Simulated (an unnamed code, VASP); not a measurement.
**AlGaN2: VASP beside the unnamed code**

```
Al Ga N
1.0
     3.14088    0.00000    0.00000
     0.00000    3.14088    0.00000
     0.00000    0.00000    4.55655
Al Ga N
1 1 2
Direct
  0.50000 0.50000 0.50000
  0.00000 0.00000 0.00000
  0.50000 0.00000 0.73826
  0.00000 0.50000 0.26174
```

Change from the starting cell: strain +0.000 along x and y, +0.030 along z, atoms carried along.

Alike in both runs: task single point; functional LDA; k mesh 8 × 8 × 6; occupations gaussian, width 0.05 eV; no spin polarisation.

```csv
,VASP,unnamed code
version,VASP 6.6.1,unnamed code
potentials or method,"VASP PAW LDA potentials, release 64 (Al, Ga_d, N)","scalar-relativistic, plane waves, PAW"
plane-wave cutoff (eV),600,420
valence electrons in the cell,26,26
```

|  | VASP | unnamed code | unnamed code less VASP |
| --- | --- | --- | --- |
| gap on the k mesh at the Fermi level (eV) | 2.60 | 2.59 | -0.012 |
| least direct gap on the mesh (eV) | 2.60 | 2.59 | -0.012 |
| pressure (GPa) | -9.5 | -10.1 | -0.60 |
| traceless stress, the component that is largest in VASP (GPa) | -2.93 | -2.96 | -0.036 |
| rms of the force components (eV/Å) | 0.087 | 0.098 | +0.0111 |

LDA's correlation is that of Perdew and Zunger in VASP and of Perdew and Wang (1992) in the unnamed code. Atom by atom the forces differ by 0.011 eV/Å (rms over components).

Time and hardware:

- unnamed code: 12 s of wall time on 1 thread of an Intel Xeon at 2.5 GHz (Skylake/Cascade Lake), started by `dft run input.yaml --threads 1 --pin off --max-ram 2560MiB --backend cpu --events-out ev --progress --plain --runs-dir out`.

Each run was timed once on a shared host, so it is rough. A time includes anything else that the run computed. The unnamed code was a development build.
